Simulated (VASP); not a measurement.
Crystal: Ge.

```xyz
2
Lattice="-2.6084 2.6084 1.4158 2.6084 -2.6084 1.4158 2.6084 2.6084 -1.4158" Properties=species:S:1:pos:R:3 pbc="T T T"
Ge    0.0000    0.0000    1.4158
Ge    2.6084    0.0000    0.7079
```

Base run:

* Program: VASP 6.6.1
* Functional: LDA
* Potentials or basis: VASP PAW LDA potentials, release 64 (Ge_d)
* Cutoff: 520 eV
* k mesh: 11 × 11 × 11
* Occupations: fermi-dirac, width 0.05 eV
* Spin: no spin polarisation

Its results: band gap on the k mesh zero (bands 14 and 15 overlap by 4.38 eV); pressure -5.1 GPa.

The run is repeated on the same cell with these changes: functional from LDA to r2SCAN; potentials or basis from VASP PAW LDA potentials, release 64 (Ge_d) to VASP PAW PBE potentials, release 64 (Ge_d). What comes out?

Band gap on the k mesh zero (bands 14 and 15 overlap by 4.66 eV); pressure -2.3 GPa.

Caveats: the cell stands under tension (at least some runs); the PAW data sets were made with another functional, which shifts forces and pressure a little (at least some runs).

Wall-clock times with 2 atoms in the input: LDA single point, 49 s; r2SCAN single point, 4.6 min. They ran on one MPI rank of AMD EPYC 9R45 (Zen 5). Launch command: `mpirun -np 1 vasp_std > vasp.out`. The times give a sense of scale, and aren't a controlled comparison. The hosts were shared, so the times are rough.
